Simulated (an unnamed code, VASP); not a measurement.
# One calculation of Se, two programs

File INCAR:

```
PREC     = Accurate       # precision mode
ENCUT    = 520            # plane-wave cutoff, eV
EDIFF    = 1E-6           # SCF threshold, eV
ISMEAR   = -1             # smearing method
SIGMA    = 0.1            # smearing width, eV
LREAL    = F              # projectors in reciprocal space
LASPH    = T              # aspherical terms in the spheres
NELM     = 100            # most SCF steps
ALGO     = Normal         # electronic algorithm
ISIF     = 2              # what is computed and relaxed
LWAVE    = F              # write WAVECAR
LCHARG   = T              # write CHGCAR
LELF     = T              # ELF
LVHAR    = T            
NBANDS   = 9              # bands
```

The input KPOINTS:

```
regular mesh
0
Gamma
  13 13 13
```

File POSCAR:

```
Se
1.0
    2.7694729991      0.0000000000      0.0000000000
    0.0000000000      2.7694729991      0.0000000000
    0.0000000000      0.0000000000      2.7694729991
Se
1
Direct
    0.0000000000      0.0000000000      0.0000000000
```

Input for the unnamed code:

```yaml
crystal:
  lattice:
    - [2.7694729991, 0.0, 0.0]
    - [0.0, 2.7694729991, 0.0]
    - [0.0, 0.0, 2.7694729991]
  atoms:
    - { symbol: Se, position: [0.0, 0.0, 0.0] }
hamiltonian:
  xc: lda
  pseudopotentials:
    kind: paw
    paw:
      Se: "pseudopotentials/Se.paw"
basis:
  ecutwfc: 420
  fft_grid_basis: typed
kpoints:
  mp_grid: { grid: [13, 13, 13], shift: [0, 0, 0] }
magnetization:
  spin_polarized: false
scf:
  occupations: { method: fermi_dirac, width: 0.1 }
  lower_state_search: "off"
output:
  stress: true
  write_density: true
  write_potential: true
  elf: true
  volumetric_format: npy
```

Alike in both runs: task single point; functional LDA; k mesh 13 × 13 × 13; occupations fermi-dirac, width 0.1 eV; no spin polarisation.

```csv
,VASP,unnamed code
version,VASP 6.6.1,unnamed code
potentials or method,"VASP PAW LDA potentials, release 64 (Se), cutoff 520 eV","plane waves (420 eV) with PAW, scalar-relativistic"
valence electrons in the cell,6,16
```

```tsv
	VASP	unnamed code	unnamed code less VASP
pressure (GPa)	0.1	0.0	-0.18
```

LDA's correlation is that of Perdew and Zunger in VASP and of Perdew and Wang (1992) in the unnamed code. VASP's potentials hold 6 valence electrons a cell and the unnamed code's 16, so a difference there can come from the potentials and not from the codes.
